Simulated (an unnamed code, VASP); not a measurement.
## Two plane-wave programs on SiC

Contents of INCAR:

```
PREC = Accurate ; ENCUT = 600
EDIFF = 1E-7 ; ISMEAR = 0
SIGMA = 0.02 ; LREAL = False
LASPH = True ; NELM = 120
ALGO = Normal ; ISIF = 3
LWAVE = False ; LCHARG = False
IBRION = 2 ; NSW = 100
EDIFFG = -0.005 ; GGA_COMPAT = False
NELMIN = 4
```

KPOINTS

```
regular mesh
0
Gamma
  12 12 2
```

File POSCAR:

```
SiC
1.0
    3.0950005955      0.0000000000      0.0000000000
   -1.5475002978      2.6803491404      0.0000000000
    0.0000000000      0.0000000000     15.1700000000
Si C
6 6
Direct
    0.0000000000      0.0000000000      0.1250000000
    0.0000000000      0.0000000000      0.6250000000
    0.3333333333      0.6666666667      0.2917000000
    0.6666666667      0.3333333333      0.7917000000
    0.3333333333      0.6666666667      0.9583000000
    0.6666666667      0.3333333333      0.4583000000
    0.0000000000      0.0000000000      0.0000000000
    0.0000000000      0.0000000000      0.5000000000
    0.3333333333      0.6666666667      0.1667000000
    0.6666666667      0.3333333333      0.6667000000
    0.3333333333      0.6666666667      0.8333000000
    0.6666666667      0.3333333333      0.3333000000
```

Input for the unnamed code:

```yaml
crystal:
  lattice:
    - [3.0950005955, 0.0, 0.0]
    - [-1.5475002978, 2.6803491404, 0.0]
    - [0.0, 0.0, 15.17]
  atoms:
    - { symbol: Si, position: [0.0, 0.0, 0.125] }
    - { symbol: Si, position: [0.0, 0.0, 0.625] }
    - { symbol: Si, position: [0.3333333333, 0.6666666667, 0.2917] }
    - { symbol: Si, position: [0.6666666667, 0.3333333333, 0.7917] }
    - { symbol: Si, position: [0.3333333333, 0.6666666667, 0.9583] }
    - { symbol: Si, position: [0.6666666667, 0.3333333333, 0.4583] }
    - { symbol: C, position: [0.0, 0.0, 0.0] }
    - { symbol: C, position: [0.0, 0.0, 0.5] }
    - { symbol: C, position: [0.3333333333, 0.6666666667, 0.1667] }
    - { symbol: C, position: [0.6666666667, 0.3333333333, 0.6667] }
    - { symbol: C, position: [0.3333333333, 0.6666666667, 0.8333] }
    - { symbol: C, position: [0.6666666667, 0.3333333333, 0.3333] }
basis:
  ecutwfc: 520.0
kpoints:
  mp_grid: { grid: [12, 12, 2] }
hamiltonian:
  xc: lda
  pseudopotentials: { kind: paw, paw: { folder: soft_1 } }
scf:
  occupations: { method: gaussian, width: 0.02 }
output:
  forces: true
  stress: true
  eigenvalues: true
  write_density: true
  write_potential: true
  elf: true
  volumetric_format: npy
relax:
  adjacent_minimum: "off"
  f_tol: 0.005
  max_steps: 80
  cell: { stress_tol: 0.05 }
```

Alike in both runs: task relaxation of cell and atoms; functional LDA; k mesh 12 × 12 × 2; occupations gaussian, width 0.02 eV; no spin polarisation.

|  | VASP | unnamed code |
| --- | --- | --- |
| version | VASP 6.6.1 | unnamed code |
| potentials or method | VASP PAW LDA potentials, release 64 (Si, C) | scalar-relativistic, plane waves, PAW |
| plane-wave cutoff (eV) | 600 | 520 |
| valence electrons in the cell | 48 | 48 |

|  | VASP | unnamed code | unnamed code less VASP |
| --- | --- | --- | --- |
| gap on the k mesh at the Fermi level, each at its own relaxed structure (eV) | 1.97 | 1.98 | +0.010 |
| relaxed volume (Å³/atom) | 10.15 | 10.14 | -0.010 |
| relaxed length of the cell vector where the two differ most in proportion (Å) | 15.016 | 15.011 | -0.0052 |

The unnamed code warns that its potentials were made for another functional, while VASP's fit it. LDA's correlation is that of Perdew and Zunger in VASP and of Perdew and Wang (1992) in the unnamed code.

Cost of the runs:

- unnamed code: 36 s of wall time on 4 threads of an Arm Neoverse V1, started by `dft run input.yaml --threads 4 --pin off --max-ram 8192MiB --backend cpu --events-out ev --progress --plain --runs-dir out`.

Each time is that of a single run on a host shared with other jobs, which can slow it. The unnamed code's time covers its whole relaxation, of 6 steps. The unnamed code was a development build.
